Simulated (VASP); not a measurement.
# Mo in VASP: relaxation of the atoms with PBEsol

Aim: the relaxation of the atoms of Mo with PBEsol.

Everything below comes from runs of VASP 6.6.1. Logs are shortened: lines on timing, memory, paths and dates and some standing lists are left out, and cuts for length are marked.

## 1. The cell of the first run

The cell holds a slab with vacuum, 17 atoms: a = 6.300 Å, b = 5.456 Å, c = 17.682 Å, α = 90.00°, β = 90.00°, γ = 54.74°.

## 2. Relaxation of the atoms, PBEsol

Input file INCAR:

```
  ALGO = Normal
  EDIFF = 1E-7
  EDIFFG = -0.03
  ENCUT = 520
  GGA = PS
  IBRION = 2
  ISIF = 2
  ISMEAR = 0
  KPAR = 4
  LASPH = T
  LCHARG = F
  LREAL = Auto
  LWAVE = F
  NELM = 100
  NSW = 80
  PREC = Accurate
  SIGMA = 0.1
```

Input file KPOINTS:

```
k-points
0
Gamma
  3 4 1
```

Input file POSCAR:

```
Mo
1.0
    6.3000000000      0.0000000000      0.0000000000
    3.1500000000      4.4547730000      0.0000000000
    0.0000000000      0.0000000000     17.6821590000
Mo
17
Selective dynamics
Direct
   -0.2500000000      0.5000000000      0.0565542000  F F F
    0.2500000000      0.5000000000      0.0565542000  F F F
   -0.2500000000      1.0000000000      0.0565542000  F F F
    0.2500000000      1.0000000000      0.0565542000  F F F
    0.0000000000      0.0000000000      0.1825222000  T T T
    0.5000000000      0.0000000000      0.1825222000  T T T
    0.0000000000      0.5000000000      0.1825222000  T T T
    0.5000000000      0.5000000000      0.1825222000  T T T
   -0.2500000000      0.5000000000      0.3084902000  T T T
    0.2500000000      0.5000000000      0.3084902000  T T T
   -0.2500000000      1.0000000000      0.3084902000  T T T
    0.2500000000      1.0000000000      0.3084902000  T T T
    0.0000000000      0.0000000000      0.4344582000  T T T
    0.5000000000      0.0000000000      0.4344582000  T T T
    0.0000000000      0.5000000000      0.4344582000  T T T
    0.5000000000      0.5000000000      0.4344582000  T T T
    0.0003591000      0.2568400000      0.5967687000  T T T
```

Potentials or basis: VASP PAW PBE potentials, release 64 (Mo_sv).

On the command line:

```console
$ cat potpaw_PBE.64/Mo_sv/POTCAR > POTCAR
$ mpirun -np 4 vasp_std > vasp.out
```

OUTCAR:

```text
EDIFF = 1E-7
   EDIFFG = -0.03
   ENCUT = 520
   GGA = PS
   IBRION = 2
   ISIF = 2
   ISMEAR = 0
   LASPH = T
   LREAL = Auto
   NELM = 100
   NSW = 80
   PREC = Accurate

 ion  position               nearest neighbor table
   1  0.750  0.500  0.057-   7 2.73   8 2.73   3 2.73   3 2.73   4 2.73   4 2.73   5 3.15   6 3.15
                             2 3.15   2 3.15
   2  0.250  0.500  0.057-   7 2.73   8 2.73   4 2.73   3 2.73   4 2.73   3 2.73   6 3.15   5 3.15
                             1 3.15   1 3.15
   3  0.750  0.000  0.057-   5 2.73   6 2.73   1 2.73   1 2.73   2 2.73   2 2.73   7 3.15   8 3.15
                             4 3.15   4 3.15
   4  0.250  0.000  0.057-   5 2.73   6 2.73   2 2.73   1 2.73   2 2.73   1 2.73   8 3.15   7 3.15
                             3 3.15   3 3.15
   5  0.000  0.000  0.183-   3 2.73   4 2.73  11 2.73  12 2.73   7 2.73   7 2.73   8 2.73   8 2.73
                             1 3.15   9 3.15  10 3.15   2 3.15   6 3.15   6 3.15
   6  0.500  0.000  0.183-   3 2.73   4 2.73  11 2.73  12 2.73   8 2.73   7 2.73   8 2.73   7 2.73
                             2 3.15  10 3.15   9 3.15   1 3.15   5 3.15   5 3.15
   7  0.000  0.500  0.183-   1 2.73   2 2.73   9 2.73  10 2.73   5 2.73   5 2.73   6 2.73   6 2.73
                             3 3.15  11 3.15  12 3.15   4 3.15   8 3.15   8 3.15
   8  0.500  0.500  0.183-   1 2.73   2 2.73   9 2.73  10 2.73   6 2.73   5 2.73   6 2.73   5 2.73
                             4 3.15  12 3.15  11 3.15   3 3.15   7 3.15   7 3.15
   9  0.750  0.500  0.308-   7 2.73   8 2.73  15 2.73  16 2.73  11 2.73  11 2.73  12 2.73  12 2.73
                             6 3.15  14 3.15  13 3.15   5 3.15  10 3.15  10 3.15
  10  0.250  0.500  0.308-   7 2.73   8 2.73  15 2.73  16 2.73  12 2.73  11 2.73  12 2.73  11 2.73
                             5 3.15  13 3.15  14 3.15   6 3.15   9 3.15   9 3.15
  11  0.750  0.000  0.308-   5 2.73   6 2.73  13 2.73  14 2.73   9 2.73   9 2.73  10 2.73  10 2.73
                             8 3.15  16 3.15  15 3.15   7 3.15  12 3.15  12 3.15
  12  0.250  0.000  0.308-   5 2.73   6 2.73  13 2.73  14 2.73  10 2.73   9 2.73  10 2.73   9 2.73
                             7 3.15  15 3.15  16 3.15   8 3.15  11 3.15  11 3.15
  13  0.000  0.000  0.434-  11 2.73  12 2.73  15 2.73  15 2.73  16 2.73  16 2.73  10 3.15   9 3.15
                            14 3.15  14 3.15  17 3.19
  14  0.500  0.000  0.434-  11 2.73  12 2.73  16 2.73  15 2.73  16 2.73  15 2.73   9 3.15  10 3.15
                            13 3.15  13 3.15
  15  0.000  0.500  0.434-   9 2.73  10 2.73  13 2.73  13 2.73  14 2.73  14 2.73  12 3.15  11 3.15
                            16 3.15  16 3.15  17 3.16
  16  0.500  0.500  0.434-   9 2.73  10 2.73  14 2.73  13 2.73  14 2.73  13 2.73  11 3.15  12 3.15
                            15 3.15  15 3.15
  17  0.000  0.257  0.597-  15 3.16  13 3.19

  LATTYP: Found a base centered orthorhombic cell.
 ALAT       =     6.3000000000
 B/A-ratio  =     1.4142136508
 C/A-ratio  =     2.8066919048

  Lattice vectors:

 A1 = (   3.1500000000,  -4.4547730000,   0.0000000000)
 A2 = (   3.1500000000,   4.4547730000,   0.0000000000)
 A3 = (   0.0000000000,   0.0000000000,  17.6821590000)

Analysis of symmetry for initial positions (statically):
=====================================================================
 Subroutine PRICEL returns:
 Original cell was already a primitive cell.

 Routine SETGRP: Setting up the symmetry group for a
 base centered orthorhombic supercell.

 Subroutine GETGRP returns: Found  1 space group operations
 (whereof  1 operations were pure point group operations)
 out of a pool of  8 trial point group operations.

The static configuration has the point symmetry C_1 .

Analysis of symmetry for dynamics (positions and initial velocities):
=====================================================================
 Subroutine PRICEL returns:
 Original cell was already a primitive cell.

 Routine SETGRP: Setting up the symmetry group for a
 base centered orthorhombic supercell.

 Subroutine GETGRP returns: Found  1 space group operations
 (whereof  1 operations were pure point group operations)
 out of a pool of  8 trial point group operations.

The dynamic configuration has the point symmetry C_1 .

Analysis of constrained symmetry for selective dynamics:
=====================================================================
 Subroutine PRICEL returns:
 Original cell was already a primitive cell.

 Routine SETGRP: Setting up the symmetry group for a
 base centered orthorhombic supercell.

 Subroutine GETGRP returns: Found  1 space group operations
 (whereof  1 operations were pure point group operations)
 out of a pool of  8 trial point group operations.

The constrained configuration has the point symmetry C_1 .

 Subroutine INISYM returns: Found  1 space group operations
 (whereof  1 operations are pure point group operations),
[... 93 lines left out ...]
   k-points           NKPTS =      7   k-points in BZ     NKDIM =      7   number of bands    NBANDS=    142
   number of dos      NEDOS =    301   number of ions     NIONS =     17
   total plane-waves  NPLWV = 282240
   dimension x,y,z NGX =    48 NGY =   42 NGZ =  140
   dimension x,y,z NGXF=    96 NGYF=   84 NGZF=  280
   ions per type =              17
   NGX,Y,Z   is equivalent  to a cutoff of  12.67, 12.80, 13.16 a.u.
   NGXF,Y,Z  is equivalent  to a cutoff of  25.33, 25.60, 26.33 a.u.
 SYSTEM =  unknown system
   PREC   = accura    normal or accurate (medium, high low for compatibility)
   ISTART =      0    job   : 0-new  1-cont  2-samecut
   ICHARG =      2    charge: 1-file 2-atom 10-const
   ISPIN  =      1    spin polarized calculation?
   LNONCOLLINEAR =      F non collinear calculations
   LSORBIT =      F    spin-orbit coupling
   LASPH  =      T    aspherical Exc in radial PAW
   ENCUT  =  520.0 eV  38.22 Ry    6.18 a.u.  11.71 10.14 32.88*2*pi/ulx,y,z
   NELM   =    100;   NELMIN=  2; NELMDL= -5     # of ELM steps
   EDIFF  = 0.1E-06   stopping-criterion for ELM
   LREAL  =      T    real-space projection
   EDIFFG = -.3E-01   stopping-criterion for IOM
   NSW    =     80    number of steps for IOM
   IBRION =      2    ionic relax: 0-MD 1-quasi-New 2-CG
   NFREE  =      1    steps in history (QN), initial steepest desc. (CG)
   ISIF   =      2    stress and relaxation
   ISYM   =      2    0-nonsym 1-usesym 2-fastsym
   POTIM  = 0.5000    time-step for ionic-motion
   TEBEG  =    0.0;   TEEND  =   0.0 temperature during run
   PSTRESS=    0.0 pullay stress
   NELECT =     238.0000    total number of electrons
   NUPDOWN=      -1.0000    fix difference up-down
   EMIN   =  10.00;   EMAX   =-10.00  energy-range for DOS
   EFERMI =   0.00;   METHOD = LEGACY
   ISMEAR =     0;   SIGMA  =   0.10  broadening in eV -4-tet -1-fermi 0-gaus
   EFERMI_NEDOS =   21; number of points for ismear=-14 and -15
   IALGO  =     38    algorithm
   IMIX   =      4    mixing-type and parameters
     AMIX     =   0.40;   BMIX     =  1.00
     AMIX_MAG =   1.60;   BMIX_MAG =  1.00
  volume/ion in A,a.u.               =      29.19       196.99
  Fermi-wavevector in a.u.,A,eV,Ry     =   1.281445  2.421580 22.342148  1.642102
  Thomas-Fermi vector in A             =   2.413815
   LORBIT       =      0    0 simple, 1 ext, 2 COOP (PROOUT), +10 PAW based schemes
   GGA     = PS    functional components
   LHFCALC =     F    Hartree Fock is set to
   AEXX    =    0.0000 exact exchange contribution
   IVDW    =     0    specifies the selected vdW correction
   LEPSILON=     F    determine dielectric tensor
   LRPA    =     F    only Hartree local field effects (RPA)
 conjugate gradient relaxation of ions
 non-spin polarized calculation
 Gauss-broadening in eV      SIGMA  =   0.10
  energy-cutoff  :      520.00
  volume of cell :      496.25
 maximum number of plane-waves:     13400
   NGX = 23   NGY = 21   NGZ = 65

--------------------------------------- Ionic step        1  -------------------------------------------

 number of electron     238.0000008 magnetization

 Free energy of the ion-electron system (eV)
  ---------------------------------------------------
  ext. energy  EPLUGINS =         0.00000000
  ---------------------------------------------------
  free energy    TOTEN  =      -182.72467853 eV

  energy without entropy =     -182.61638748  energy(sigma->0) =     -182.67053300

------------------------ aborting loop because EDIFF is reached ----------------------------------------

  FORCE on cell =-STRESS in cart. coord.  units (eV):
  Direction    XX          YY          ZZ          XY          YZ          ZX
  --------------------------------------------------------------------------------------
  -------------------------------------------------------------------------------------
  Total      -26.7446194    -26.6958703    -28.7492645      2.0858555      0.0090354     -0.0064473
  in kB      -86.3466683    -86.1892788    -92.8187896      6.7343144      0.0291713     -0.0208155
  external PRESSURE =     -88.4515789 kB  Pullay stress =       0.0000000 kB
[... 134 lines left out ...]
  FREE ENERGIE OF THE ION-ELECTRON SYSTEM (eV)
  ---------------------------------------------------
  free  energy   TOTEN  =      -185.6133329944 eV

  energy  without entropy=     -185.5181796364  energy(sigma->0) =     -185.56575632

[... ionic steps 4 to 22 ...]

--------------------------------------- Ionic step       23  -------------------------------------------

 number of electron     238.0000005 magnetization

------------------------ aborting loop because EDIFF is reached ----------------------------------------
[... 97 lines left out ...]
--------------------------------------- Ionic step       25  -------------------------------------------

 number of electron     238.0000004 magnetization

 Free energy of the ion-electron system (eV)
  ---------------------------------------------------
  ext. energy  EPLUGINS =         0.00000000
  ---------------------------------------------------
  free energy    TOTEN  =      -187.44398078 eV

  energy without entropy =     -187.37790853  energy(sigma->0) =     -187.41094465

 E-fermi :   4.7797     XC(G=0):  -8.3898

 val. band max:        4.7796527423   @ k =   0.3333   0.0000   0.0000
 cond. band min:       4.7849274616   @ k =   0.0000   0.0000   0.0000
 fundamental gap:      0.0052747193
 Fermi energy:         4.7796992392

 k-point     1 :       0.0000    0.0000    0.0000
  band No.  band energies     occupation
      1     -56.4090      2.00000
      2     -56.2743      2.00000
      3     -56.2000      2.00000
      4     -56.1996      2.00000
      5     -56.1686      2.00000
      6     -56.1496      2.00000
[... 927 lines left out ...]
    130       5.6129      0.00000
    131       5.6823      0.00000
 [bands above 131 left out]

------------------------ aborting loop because EDIFF is reached ----------------------------------------

  FORCE on cell =-STRESS in cart. coord.  units (eV):
  Direction    XX          YY          ZZ          XY          YZ          ZX
  --------------------------------------------------------------------------------------
  -------------------------------------------------------------------------------------
  Total      -18.1895416    -12.2120669     -0.4009347      5.1553010     -0.0327718     -0.0948774
  in kB      -58.7260671    -39.4274182     -1.2944426     16.6442102     -0.1058058     -0.3063175
  external PRESSURE =     -33.1493093 kB  Pullay stress =       0.0000000 kB
[... 32 lines left out ...]
  FREE ENERGIE OF THE ION-ELECTRON SYSTEM (eV)
  ---------------------------------------------------
  free  energy   TOTEN  =      -187.4439807771 eV

  energy  without entropy=     -187.3779085289  energy(sigma->0) =     -187.41094465

 reached required accuracy - stopping structural energy minimisation
```

Wall time 1.9 h (4 MPI ranks of Intel Xeon Platinum 8488C (Sapphire Rapids), shared host); peak memory 0.9 GiB.

What came out:

```
Free energy               : -187.4440 eV
Energy gained by relaxing : 277.6 meV/atom
Ionic steps               : 25
Band gap on the k mesh    : zero (bands 119 and 120 overlap by 1.54 eV)
```

Step by step:
| step | energy change (eV) | largest force on free atoms (eV/Å) | pressure (GPa) |
| --- | --- | --- | --- |
| 1 | 0.0000 | 4.7630 | -8.85 |
| 2 | -1.3933 | 5.4048 | -9.05 |
| 3 | -2.8887 | 6.2084 | -4.91 |
| 4 | -3.0597 | 4.4942 | -8.50 |
| 5 | -3.6123 | 1.7381 | -7.25 |
| 6 | -4.0761 | 1.9841 | -6.73 |
| 7 | -4.1222 | 2.0822 | -6.39 |
| 8 | -4.3181 | 1.5971 | -6.43 |
| 9 | -4.3326 | 1.2343 | -6.47 |
| 10 | -4.4894 | 0.5557 | -6.20 |
| 11 | -4.5237 | 0.5516 | -5.93 |
| 12 | -4.5677 | 0.3722 | -5.56 |
| 13 | -4.5794 | 0.7704 | -5.23 |
| 14 | -4.6054 | 0.5785 | -5.11 |
| 15 | -4.6441 | 0.3985 | -4.71 |
| 16 | -4.6448 | 0.4404 | -4.64 |
| 17 | -4.6707 | 0.2877 | -4.44 |
| 18 | -4.6961 | 0.2626 | -3.92 |
| 19 | -4.7112 | 0.1610 | -3.63 |
| 20 | -4.7139 | 0.2953 | -3.44 |
| 21 | -4.7180 | 0.1232 | -3.36 |
| 22 | -4.7183 | 0.0709 | -3.38 |
| 23 | -4.7190 | 0.0412 | -3.35 |
| 24 | -4.7191 | 0.0316 | -3.33 |
| 25 | -4.7193 | 0.0291 | -3.31 |

Final structure:
```xyz
17
Lattice="6.3000 0.0000 0.0000 3.1500 4.4548 0.0000 0.0000 0.0000 17.6822" Properties=species:S:1:pos:R:3 pbc="T T T"
Mo    6.3000    2.2274    1.0000
Mo    3.1500    2.2274    1.0000
Mo    4.7250    0.0000    1.0000
Mo    1.5750    0.0000    1.0000
Mo    6.2990    0.0098    3.1115
Mo    6.3027    4.4405    3.1171
Mo    1.5782    2.2196    3.1122
Mo    4.7245    2.2435    3.1174
Mo    6.2882    2.2183    5.3486
Mo    3.1865    2.2249    5.2898
Mo    4.6921    0.0068    5.2908
Mo    1.5908    0.0121    5.3489
Mo    9.4020    4.4197    7.4660
Mo    3.1161    0.0335    7.5652
Mo    1.6306    2.2627    7.4655
Mo    4.7674    2.1964    7.5680
Mo    7.0794    1.1237    9.2984
```

Caveat: there is no dipole correction, which matters where the two faces differ; the PAW data sets were made with another functional, which shifts forces and pressure a little.
